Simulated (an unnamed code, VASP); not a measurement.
# Cd2H in VASP and in the unnamed code

The input INCAR:

```
SYSTEM = Cd2H
PREC     = Accurate       ! precision mode
ENCUT    = 600            ! plane-wave cutoff, eV
EDIFF    = 1E-7           ! SCF threshold, eV
ISMEAR   = 0              ! smearing method
SIGMA    = 0.1            ! smearing width, eV
LREAL    = .FALSE.        ! projectors in reciprocal space
LASPH    = .TRUE.         ! aspherical terms in the spheres
NELM     = 100            ! most SCF steps
ALGO     = Normal         ! electronic algorithm
ISIF     = 3              ! what is computed and relaxed
LWAVE    = .FALSE.        ! write WAVECAR
LCHARG   = .FALSE.        ! write CHGCAR
GGA      = PE             ! functional
IBRION   = 2              ! ionic algorithm
NSW      = 90             ! ionic steps
EDIFFG   = -0.04          ! ionic threshold
```

KPOINTS

```
Automatic mesh
0
G
  4 4 4
  0 0 0
```

POSCAR

```
Cd2H
1.0
    0.0000000000      3.7857268619      3.7857268619
    3.7857268619      0.0000000000      3.7857268619
    3.7857268619      3.7857268619      0.0000000000
Cd H
4 2
Direct
    0.6250000000      0.6250000000      0.6250000000
    0.1250000000      0.6250000000      0.6250000000
    0.6250000000      0.6250000000      0.1250000000
    0.6250000000      0.1250000000      0.6250000000
    0.0000000000      0.0000000000      0.0000000000
    0.2500000000      0.2500000000      0.2500000000
```

Input for the unnamed code:

```yaml
crystal:
  lattice:
    - [0.0, 3.7857268619, 3.7857268619]
    - [3.7857268619, 0.0, 3.7857268619]
    - [3.7857268619, 3.7857268619, 0.0]
  atoms:
    - { symbol: Cd, position: [0.625, 0.625, 0.625] }
    - { symbol: Cd, position: [0.125, 0.625, 0.625] }
    - { symbol: Cd, position: [0.625, 0.625, 0.125] }
    - { symbol: Cd, position: [0.625, 0.125, 0.625] }
    - { symbol: H, position: [0.0, 0.0, 0.0] }
    - { symbol: H, position: [0.25, 0.25, 0.25] }
basis:
  ecutwfc: 420
kpoints:
  mp_grid: { grid: [4, 4, 4] }
hamiltonian:
  xc: pbe
scf:
  occupations: { method: gaussian, width: 0.1 }
  lower_state_search: "off"
output:
  forces: true
  stress: true
  eigenvalues: true
relax:
  adjacent_minimum: "off"
  f_tol: 0.04
  max_steps: 70
  cell: { stress_tol: 0.4 }
```

Alike in both runs: task relaxation of cell and atoms; functional PBE; k mesh 4 × 4 × 4; occupations gaussian, width 0.1 eV; no spin polarisation.

|  | VASP | unnamed code |
| --- | --- | --- |
| version | VASP 6.6.1 | unnamed code |
| potentials or method | VASP PAW PBE potentials, release 64 (Cd, H), cutoff 600 eV | scalar-relativistic, plane waves, PAW |
| valence electrons in the cell | 50 | 82 |

|  | VASP | unnamed code | unnamed code less VASP |
| --- | --- | --- | --- |
| gap on the k mesh at the Fermi level, each at its own relaxed structure (eV) | none | none | - |
| relaxed volume (Å³/atom) | 22.82 | 22.38 | -0.447 |
| relaxed cell length with the largest relative difference (Å) | 5.786 | 5.748 | -0.0380 |

A gap of «none» marks a metal or a gap that the smearing closes. VASP's potentials hold 50 valence electrons a cell and the unnamed code's 82, so a difference there can come from the potentials and not from the codes.

Noted on VASP's run: the volume moved by over 15 %.

How long it took:

- unnamed code: 11 s of wall time on 1 thread of an Arm Neoverse V2, started by `dft run input.yaml --threads 1 --pin off --max-ram 2560MiB --backend cpu --events-out ev --progress --plain --runs-dir out`.

Each time is that of a single run on a shared host, so it is rough. The unnamed code's time covers its whole relaxation, of 5 steps. The unnamed code was a development build.
